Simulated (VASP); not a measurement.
Runs of VASP 6.6.1 on Re. The structure is that of space group Im-3m (No. 229), or close to it. The cells are those of the table. 

```tsv
task	cell	cutoff (eV)	gap on the mesh (eV)	pressure (GPa)
single point	a = 2.750 Å, angles 109.5°, 1 atom	520	none	(a)
single point	a = 2.642 Å, angles 109.5°, 1 atom	520	none	24.8
electric field gradients	a = 2.642 Å, angles 109.5°, 1 atom	520	none	24.8
single point	a = 2.715 Å, angles 109.5°, 1 atom	520	none	-7.3
single point	a = 2.697 Å, angles 109.5°, 1 atom	520	none	-0.5
electric field gradients	a = 2.679 Å, angles 109.5°, 1 atom	520	none	7.1
relaxation of cell and atoms	relaxed from a = 2.689 Å, angles 109.5°, 1 atom	600	none	0.0
single point	a = 2.679 Å, angles 109.5°, 1 atom	520	none	7.1
```

Alike in all rows: level PBE; potentials or basis VASP PAW PBE potentials, release 64 (Re); no spin polarisation; k mesh 15 × 15 × 15; smearing fermi-dirac 0.05 eV.

Fill in the values left out.

(a) -18.7.

Caveats: spin-orbit coupling is left out, which moves the levels of the heavy elements.

A k mesh can miss the band edges, and the runs leave out spin-orbit coupling on Re.

A gap of «none» marks levels without a gap at the run's occupations.

Cost: 8 timed runs behind this needed 6.2 to 13 s of wall time each (median 6.9 s), on one MPI rank of Intel Xeon 6975P-C (Granite Rapids). For example: PBE single point (5 runs), 6.2 to 7.4 s each; PBE cell relaxation, 13 s. Launch command: `mpirun -np 1 vasp_std > vasp.out`. Each time covers all that its run computed. The hosts were shared with other jobs, which can slow a run.
